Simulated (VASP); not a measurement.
Write the native input for VASP 6.6.1 that does the following.

- Task: single point
- Functional: PBE
- Potentials or basis: VASP PAW PBE potentials, release 64 (Tm_3, Ga_d, Hg, As, N), 4f in core
- Cutoff: 600 eV
- k mesh: 2 × 2 × 2
- Occupations: gaussian, width 0.15 eV
- Spin: no spin polarisation
- Dipole correction: no
- Further INCAR settings: ALGO = Normal; EDIFF = 1e-06; NBANDS = 69

The structure of TmGa3Hg3As2N4 lies in POSCAR:

```
TmGa3Hg3As2N4
1.0
    5.6938960266      0.6013221543      0.0373203325
    0.7371884750      6.5687963235     -0.8287006697
    0.2180130346     -0.5450478043      7.4610338449
Tm Ga Hg As N
1 3 3 2 4
Direct
    0.0020634298      0.0961105808      0.9153793176
    0.0986376956      0.3101046172      0.6154383046
    0.4232203997      0.8503892845      0.6231715779
    0.5328897049      0.3221560940      0.8231324245
    0.6898944007      0.1345916437      0.3077922424
    0.4722412873      0.5910504396      0.2172009212
    0.8742146006      0.7920942022      0.5133286254
    0.2088715511      0.6413793011      0.7958124818
    0.2190225675      0.0950214312      0.3001597018
    0.2494312866      0.8426214221      0.3942420582
    0.3174357712      0.1356128714      0.7676883853
    0.6932616420      0.3346724488      0.0578652625
    0.8217426630      0.2126915835      0.6748887470
```

This cell differs from its parent crystal: atoms taken out.

One way to write it, as run:

INCAR

```
ALGO     = Normal         # electronic algorithm
EDIFF    = 1E-6           # SCF threshold, eV
ENCUT    = 600            # plane-wave cutoff, eV
GGA      = PE             # functional
GGA_COMPAT= F            
ISIF     = 2              # what is computed and relaxed
ISMEAR   = 0              # smearing method
LASPH    = T              # aspherical terms in the spheres
LCHARG   = T              # write CHGCAR
LELF     = T              # ELF
LMAXMIX  = 6              # l up to which the mixer works
LREAL    = F              # projectors in reciprocal space
LVHAR    = T            
LWAVE    = F              # write WAVECAR
NBANDS   = 69             # bands
NELM     = 200            # most SCF steps
PREC     = Accurate       # precision mode
SIGMA    = 0.15           # smearing width, eV
```

KPOINTS

```
k-points
0
Gamma
  2 2 2
```

Potentials or basis: VASP PAW PBE potentials, release 64 (Tm_3, Ga_d, Hg, As, N), 4f in core.

Run with:

```bash
$ cat potpaw_PBE.64/Tm_3/POTCAR potpaw_PBE.64/Ga_d/POTCAR potpaw_PBE.64/Hg/POTCAR potpaw_PBE.64/As/POTCAR potpaw_PBE.64/N/POTCAR > POTCAR
$ mpirun -np 1 vasp_std > vasp.out
```

Results of the run:

| Item | Value |
| --- | --- |
| Pressure | 0.8 GPa |
| Largest force | 0.162 eV/Å |
| Band gap on the k mesh | 0.01 eV (least direct gap 0.48 eV) |

Caveat: the k points lie up to 0.56 Å⁻¹ apart; the cell differs from its parent crystal (atoms taken out); the smearing spreads over this small gap; spin-orbit coupling is left out, which moves the levels of the heavy elements; the 4f electrons are frozen in the core, so they carry no moment and show no levels.

Wall time 6.7 min on 1 thread of Intel(R) Xeon(R) Platinum 8488C (Sapphire Rapids), on a shared host, peak memory 0.5 GiB.
